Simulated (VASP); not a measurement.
# Rh (P6_3/mmc) in VASP: single point with PBE

Aim: the single point of Rh with PBE.

All numbers are computed with VASP 6.6.1; they aren't measurements. Logs are shortened: lines on timing, memory, paths and dates and some standing lists are left out, and cuts for length are marked.

## 1. The cell of the first run

It takes space group P6_3/mmc (No. 194, hexagonal). Conventional cell: a = 2.711 Å, b = 2.711 Å, c = 8.842 Å, α = 90.00°, β = 90.00°, γ = 120.00°. Rh (site symmetry -3m) has 12 Rh at 2.71 Å within 3.6 Å. Within 3.6 Å of Rh (site symmetry -6m2) lie 12 Rh at 2.71 Å.

This isn't the form of Rh at room conditions, which is fcc.

## 2. Single point, PBE

Contents of INCAR:

```
  ALGO = Fast
  EDIFF = 1E-7
  ENCUT = 520
  GGA = PE
  ISIF = 2
  ISMEAR = 0
  LASPH = T
  LCHARG = F
  LREAL = F
  LWAVE = F
  NBANDS = 38
  NELM = 100
  PREC = Accurate
  SIGMA = 0.1
```

Contents of KPOINTS:

```
k-points
0
Gamma
  21 21 6
```

Contents of POSCAR:

```
Rh
1.0
    2.7110756427      0.0000000000      0.0000000000
   -1.3555378214      2.3478603782      0.0000000000
    0.0000000000      0.0000000000      8.8421734560
Rh
4
Direct
    0.0000000000      0.0000000000      0.0000000000
    0.3333333333      0.6666666667      0.2500000000
    0.0000000000      0.0000000000      0.5000000000
    0.6666666667      0.3333333333      0.7500000000
```

Potentials or basis: VASP PAW PBE potentials, release 64 (Rh_pv).

The run is started by

```bash
cat potpaw_PBE.64/Rh_pv/POTCAR > POTCAR
mpirun -np 1 vasp_std > vasp.out
```

OUTCAR:

```text
EDIFF = 1E-7
   ENCUT = 520
   GGA = PE
   ISIF = 2
   ISMEAR = 0
   LASPH = T
   LREAL = F
   NELM = 100
   PREC = Accurate

 ion  position               nearest neighbor table
   1  0.000  0.000  0.000-   2 2.71   4 2.71   4 2.71   2 2.71   4 2.71   2 2.71
   2  0.333  0.667  0.250-   1 2.71   3 2.71   1 2.71   3 2.71   1 2.71   3 2.71
   3  0.000  0.000  0.500-   2 2.71   4 2.71   4 2.71   2 2.71   4 2.71   2 2.71
   4  0.667  0.333  0.750-   1 2.71   3 2.71   1 2.71   3 2.71   1 2.71   3 2.71

  LATTYP: Found a hexagonal cell.
 ALAT       =     2.7110756427
 C/A-ratio  =     3.2615000912

  Lattice vectors:

 A1 = (   2.7110756427,   0.0000000000,   0.0000000000)
 A2 = (  -1.3555378214,   2.3478603782,   0.0000000000)
 A3 = (   0.0000000000,   0.0000000000,   8.8421734560)

Analysis of symmetry for initial positions (statically):
=====================================================================
 Subroutine PRICEL returns:
 Original cell was already a primitive cell.

 Routine SETGRP: Setting up the symmetry group for a
 hexagonal supercell.

 Subroutine GETGRP returns: Found 24 space group operations
 (whereof 12 operations were pure point group operations)
 out of a pool of 24 trial point group operations.

The static configuration has the point symmetry D_3d.
 The point group associated with its full space group is D_6h.

Analysis of symmetry for dynamics (positions and initial velocities):
=====================================================================
 Subroutine PRICEL returns:
 Original cell was already a primitive cell.

 Routine SETGRP: Setting up the symmetry group for a
 hexagonal supercell.

 Subroutine GETGRP returns: Found 24 space group operations
 (whereof 12 operations were pure point group operations)
 out of a pool of 24 trial point group operations.

The dynamic configuration has the point symmetry D_3d.
 The point group associated with its full space group is D_6h.

 Subroutine INISYM returns: Found 24 space group operations
 (whereof 12 operations are pure point group operations),
 and found     1 'primitive' translations

----------------------------------------------------------------------------------------

                                     Primitive cell

  volume of cell :      56.2824
[... 90 lines left out ...]
   LASPH  =      T    aspherical Exc in radial PAW
   ENCUT  =  520.0 eV  38.22 Ry    6.18 a.u.   5.04  5.04 16.44*2*pi/ulx,y,z
   NELM   =    100;   NELMIN=  2; NELMDL= -5     # of ELM steps
   EDIFF  = 0.1E-06   stopping-criterion for ELM
   LREAL  =      F    real-space projection
   EDIFFG = 0.1E-05   stopping-criterion for IOM
   NSW    =      0    number of steps for IOM
   IBRION =     -1    ionic relax: 0-MD 1-quasi-New 2-CG
   NFREE  =      0    steps in history (QN), initial steepest desc. (CG)
   ISIF   =      2    stress and relaxation
   ISYM   =      2    0-nonsym 1-usesym 2-fastsym
   POTIM  = 0.5000    time-step for ionic-motion
   TEBEG  =    0.0;   TEEND  =   0.0 temperature during run
   PSTRESS=    0.0 pullay stress
   NELECT =      60.0000    total number of electrons
   NUPDOWN=      -1.0000    fix difference up-down
   EMIN   =  10.00;   EMAX   =-10.00  energy-range for DOS
   EFERMI =   0.00;   METHOD = LEGACY
   ISMEAR =     0;   SIGMA  =   0.10  broadening in eV -4-tet -1-fermi 0-gaus
   EFERMI_NEDOS =   21; number of points for ismear=-14 and -15
   IALGO  =     68    algorithm
   IMIX   =      4    mixing-type and parameters
     AMIX     =   0.40;   BMIX     =  1.00
     AMIX_MAG =   1.60;   BMIX_MAG =  1.00
  volume/ion in A,a.u.               =      14.07        94.95
  Fermi-wavevector in a.u.,A,eV,Ry     =   1.672377  3.160335 38.053399  2.796846
  Thomas-Fermi vector in A             =   2.757535
   LORBIT       =      0    0 simple, 1 ext, 2 COOP (PROOUT), +10 PAW based schemes
   GGA     = PE    functional components
   LHFCALC =     F    Hartree Fock is set to
   AEXX    =    0.0000 exact exchange contribution
   IVDW    =     0    specifies the selected vdW correction
   LEPSILON=     F    determine dielectric tensor
   LRPA    =     F    only Hartree local field effects (RPA)
 non-spin polarized calculation
 RMM-DIIS sequential band-by-band and
 Gauss-broadening in eV      SIGMA  =   0.10
  energy-cutoff  :      520.00
  volume of cell :       56.28
 maximum number of plane-waves:      1539
   NGX = 11   NGY = 11   NGZ = 33

 number of electron      59.9999990 magnetization

 Free energy of the ion-electron system (eV)
  ---------------------------------------------------
  ext. energy  EPLUGINS =         0.00000000
  ---------------------------------------------------
  free energy    TOTEN  =       -28.97410005 eV

  energy without entropy =      -28.94491738  energy(sigma->0) =      -28.95950872

 E-fermi :  11.5111     XC(G=0): -13.8823

 val. band max:       11.5110596416   @ k =   0.1429   0.0476   0.0000
 cond. band min:      11.5133234098   @ k =   0.3810  -0.0000   0.3333
 fundamental gap:      0.0022637681
 Fermi energy:        11.5110996410

 k-point     1 :       0.0000    0.0000    0.0000
  band No.  band energies     occupation
      1     -35.5273      2.00000
      2     -35.1988      2.00000
      3     -35.1898      2.00000
      4     -34.9443      2.00000
      5     -34.9443      2.00000
      6     -34.9073      2.00000
[... 973 lines left out ...]
     37      19.7831      0.00000
     38      25.3358      0.00000

 [... further k-points ...]

------------------------ aborting loop because EDIFF is reached ----------------------------------------

  FORCE on cell =-STRESS in cart. coord.  units (eV):
  Direction    XX          YY          ZZ          XY          YZ          ZX
  --------------------------------------------------------------------------------------
  -------------------------------------------------------------------------------------
  Total        0.0065808      0.0065808      0.0004752     -0.0000000      0.0000000     -0.0000000
  in kB        0.1873332      0.1873332      0.0135270     -0.0000000      0.0000000     -0.0000000
  external PRESSURE =       0.1293978 kB  Pullay stress =       0.0000000 kB

 VOLUME and BASIS-vectors are now :
 -----------------------------------------------------------------------------
  energy-cutoff  :      520.00
  volume of cell :       56.28
      direct lattice vectors                 reciprocal lattice vectors
     2.711075643  0.000000000  0.000000000     0.368857285  0.212959853  0.000000000
    -1.355537821  2.347860378  0.000000000     0.000000000  0.425919705  0.000000000
     0.000000000  0.000000000  8.842173456     0.000000000  0.000000000  0.113094366

 POSITION                                       TOTAL-FORCE (eV/Angst)
 -----------------------------------------------------------------------------------
      0.00000      0.00000      0.00000        -0.000000      0.000000      0.000000
     -0.00000      1.56524      2.21054         0.000000      0.000000     -0.000000
      0.00000      0.00000      4.42109        -0.000000      0.000000      0.000000
      1.35554      0.78262      6.63163        -0.000000     -0.000000      0.000000
 -----------------------------------------------------------------------------------
    total drift:                                0.000000     -0.000000      0.000000

  FREE ENERGIE OF THE ION-ELECTRON SYSTEM (eV)
  ---------------------------------------------------
  free  energy   TOTEN  =       -28.9741000499 eV

  energy  without entropy=      -28.9449173803  energy(sigma->0) =      -28.95950872
```

Run time: 4.4 min. Hardware: 1 thread of AMD EPYC 9R45 (Zen 5), shared host; peak memory 0.35 GiB.

Results:

- Free energy: -28.9741 eV
- Pressure: 0.0 GPa
- Band gap on the k mesh: zero (bands 30 and 31 overlap by 1.88 eV)

Levels at points of the mesh, in eV from the Fermi level:
```tsv
k point	band 26	band 27	band 28	band 29	band 30	band 31	band 32	band 33	band 34	band 35
(0.00, 0.00, 0.00)	-2.54	-2.54	-1.40	-1.40	-0.84	-0.84	-0.35	-0.35	0.40	0.40
(0.00, 0.00, 0.50)	-2.76	-1.11	-1.11	-1.11	-1.11	-1.07	-1.07	0.06	0.06	0.06
```
